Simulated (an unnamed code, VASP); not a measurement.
# One calculation of ZnCd3Te4, two programs

```
CELL_PARAMETERS angstrom
4.28277 0.00000 0.00000
0.00000 4.28277 0.00000
0.00000 0.00000 12.06650
ATOMIC_POSITIONS crystal
Zn 0.50000 0.50000 0.50000
Cd 0.00000 0.00000 0.74775
Cd 0.00000 0.00000 0.25225
Cd 0.50000 0.50000 0.00000
Te 0.00000 0.00000 0.50000
Te 0.50000 0.50000 0.26218
Te 0.00000 0.00000 0.00000
Te 0.50000 0.50000 0.73782
```

Alike in both runs: functional PBE; k mesh 10 × 10 × 4; occupations gaussian, width 0.1 eV; no spin polarisation.

The unnamed code relaxed the structure, and its values are those at the end. VASP's run is a single point on that final structure, the one shown.

|  | VASP | unnamed code |
| --- | --- | --- |
| version | VASP 6.6.1 | unnamed code |
| potentials or method | VASP PAW PBE potentials, release 64 (Zn, Cd, Te), cutoff 500 eV | scalar-relativistic, plane waves, PAW |
| valence electrons in the cell | 72 | 136 |

```csv
,VASP,unnamed code,unnamed code less VASP
gap on the k mesh at the Fermi level (eV),none,none,-
pressure (GPa),0.1,0.0,-0.14
```

A gap of «none» marks a metal or a gap that the smearing closes. VASP's potentials hold 72 valence electrons a cell and the unnamed code's 136, so a difference there can come from the potentials and not from the codes.

Spin-orbit coupling is off throughout.

Cost of the runs:

|  | unnamed code | VASP |
| --- | --- | --- |
| wall time | 6.5 min | not given |
| run on | 1 thread | 1 core |
| processor | Intel Xeon at 2.7 GHz | AMD EPYC 7R13 |
| launch command | `dft run input.yaml --threads 1 --pin off --max-ram 2560MiB --backend cpu --events-out ev --progress --plain --runs-dir out` | `mpirun -np 1 vasp_std > vasp.out` |

Each run was timed once on a shared host, so it is rough. The unnamed code's time covers its whole relaxation, of 5 steps. The unnamed code was a development build.
